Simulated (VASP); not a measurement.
Here is a VASP 6.6.1 calculation.

The input INCAR:

```
SYSTEM = Si
ALGO = Normal
EDIFF = 1E-6
ENCUT = 500
GGA = PE
GGA_COMPAT = .False.
ISIF = 2
ISMEAR = -1
LASPH = .True.
LCHARG = .False.
LREAL = .False.
LWAVE = .False.
NBANDS = 26
NELM = 120
PREC = Accurate
SIGMA = 0.1
```

File KPOINTS:

```
k-points
0
Gamma
  5 5 5
  0 0 0
```

The input POSCAR:

```
Si
1.0
    4.7132355000      2.7211877847      1.8839990000
   -4.7132355000      2.7211877847      1.8839990000
    0.0000000000     -5.4423755694      1.8839990000
Si
8
Direct
    0.0171020000      0.7149110000      0.5187600000
    0.2850890000      0.4812400000      0.9828980000
    0.9828980000      0.2850890000      0.4812400000
    0.5187600000      0.0171020000      0.7149110000
    0.4812400000      0.9828980000      0.2850890000
    0.7149110000      0.5187600000      0.0171020000
    0.7128450000      0.7128450000      0.7128450000
    0.2871550000      0.2871550000      0.2871550000
```

Potentials or basis: VASP PAW PBE potentials, release 64 (Si).

Launch:

```sh
$ cat potpaw_PBE.64/Si/POTCAR > POTCAR
$ mpirun -np 1 vasp_std > vasp.out
```

(1) What does it give for the band gap on the k mesh?

(2) What does it give for the largest force?

(3) Estimate the pressure.

Results:

(1) 0.28 eV (least direct gap 0.74 eV).

(2) 0.153 eV/Å.

(3) 0.9 GPa.

Time and hardware: the PBE single point behind this (8 atoms in its input) needed 60 s of wall time on one MPI rank of AMD EPYC 7R13 (Zen 3). The host was shared with other jobs, which can slow a run.
